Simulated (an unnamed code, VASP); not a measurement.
## Two plane-wave programs on SrCl2

INCAR

```
  ALGO = Normal
  EDIFF = 1E-6
  ENCUT = 500
  GGA = PE
  GGA_COMPAT = F
  ISIF = 2
  ISMEAR = 1
  LASPH = T
  LCHARG = T
  LELF = T
  LREAL = F
  LVHAR = T
  LWAVE = F
  NBANDS = 19
  NELM = 120
  PREC = Accurate
  SIGMA = 0.2
```

KPOINTS

```
k-points
0
Gamma
  6 6 4
```

POSCAR

```
SrCl2
1.0
    4.4072489055      0.0000000000      0.0000000000
   -2.2036244528      3.8167895130      0.0000000000
    0.0000000000      0.0000000000      5.5960650195
Sr Cl
1 2
Direct
    0.0000000000      0.0000000000      0.0000000000
    0.3333333333      0.6666666667      0.2486950203
    0.6666666667      0.3333333333      0.7513049797
```

Input for the unnamed code:

```yaml
crystal:
  lattice:
    - [4.4072489055, 0.0, 0.0]
    - [-2.2036244528, 3.816789513, 0.0]
    - [0.0, 0.0, 5.5960650195]
  atoms:
    - { symbol: Sr, position: [0.0, 0.0, 0.0] }
    - { symbol: Cl, position: [0.3333333333, 0.6666666667, 0.2486950203] }
    - { symbol: Cl, position: [0.6666666667, 0.3333333333, 0.7513049797] }
kpoints:
  mp_grid: { grid: [6, 6, 4] }
hamiltonian:
  xc: pbe
scf:
  occupations: { method: cold, width: 0.2 }
  n_extra_bands: 4
output:
  forces: true
  stress: true
  eigenvalues: true
```

Alike in both runs: task single point; functional PBE; k mesh 6 × 6 × 4; no spin polarisation.

```csv
,VASP,unnamed code
version,VASP 6.6.1,unnamed code
potentials or method,"VASP PAW PBE potentials, release 64 (Sr_sv, Cl)",plane waves
plane-wave cutoff (eV),500,420
occupations,"methfessel-paxton of order 1, width 0.2 eV","cold, width 0.2 eV"
valence electrons in the cell,24,24
```

|  | VASP | unnamed code | unnamed code less VASP |
| --- | --- | --- | --- |
| pressure (GPa) | 1.3 | 1.2 | -0.07 |
| traceless stress, the component that is largest in VASP (GPa) | 0.03 | 0.05 | +0.026 |
| rms of the force components (eV/Å) | 0.012 | 0.001 | -0.0114 |

Atom by atom the forces differ by 0.011 eV/Å (rms over components).

Run times:

- unnamed code: 1.3 s of wall time on 4 threads of an Arm Neoverse N1, started by `dft run input.yaml --threads 4 --pin off --max-ram 3686MiB --backend cpu --events-out ev --progress --plain --runs-dir out`.

Each time is that of a single run on a host shared with other jobs, which can slow it. A time includes anything else that the run computed. The unnamed code was a development build. These times show the scale of the cost.
